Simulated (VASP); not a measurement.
The system is NiMoIrPdW.

```
Ni Mo Pd Ir W
1.0
     2.77046    0.00000    0.00000
    -1.38523    2.39928    0.00000
     0.00000    0.00000   21.88122
Ni Mo Pd Ir W
2 2 2 2 2
Direct
  0.33333 0.66667 0.04433
  0.66667 0.33333 0.95562
  0.66667 0.33333 0.34270
  0.66667 0.33333 0.76320
  0.33333 0.66667 0.44768
  0.33333 0.66667 0.65723
  0.33333 0.66667 0.23988
  0.33333 0.66667 0.86050
  0.66667 0.33333 0.13646
  0.66667 0.33333 0.55240
```

Base run:

| Property | Result |
| --- | --- |
| Program | VASP 6.6.1 |
| Functional | revPBE |
| Potentials or basis | VASP PAW PBE potentials, release 64 (Ni, Mo_sv, Pd, Ir, W_sv) |
| Cutoff | 520 eV |
| k mesh | 8 × 8 × 2 |
| Occupations | fermi-dirac, width 0.05 eV |
| Spin | collinear spin, ferromagnetic start |
| Starting moments | [1.0, 1.0, 1.0, 1.0, 0.0, 0.0, 0.6, 0.6, 0.0, 0.0] μB |

Its results: band gap on the k mesh zero (filled and empty bands overlap); pressure 3.3 GPa; net moment 0.00 μB per cell; largest force 0.165 eV/Å.

Q: The run is repeated on the same cell with these changes: functional from revPBE to PBE; further incar settings from ALGO = Fast; EDIFF = 1e-07; NBANDS = 72 to ALGO = Normal; EDIFF = 1e-07; NBANDS = 72. What comes out?

A: Band gap on the k mesh zero (filled and empty bands overlap); pressure 0.2 GPa; net moment 0.00 μB per cell; largest force 0.138 eV/Å.

Caveats: the moments typed at the start vanished in this run; spin-orbit coupling is left out, which moves the levels of the heavy elements; the cell stands under pressure (at least some runs); the PAW data sets were made with another functional, which shifts forces and pressure a little (at least some runs).

Wall-clock times with 10 atoms in the input: PBE single point, 9.6 min on 4 MPI ranks of AMD EPYC 9R45 (Zen 5); revPBE single point, 16 min on 4 MPI ranks of AMD EPYC 7R13 (Zen 3). Launch command: `mpirun -np 4 vasp_std > vasp.out`. Each time covers all that its run computed. The hosts were shared with other jobs.
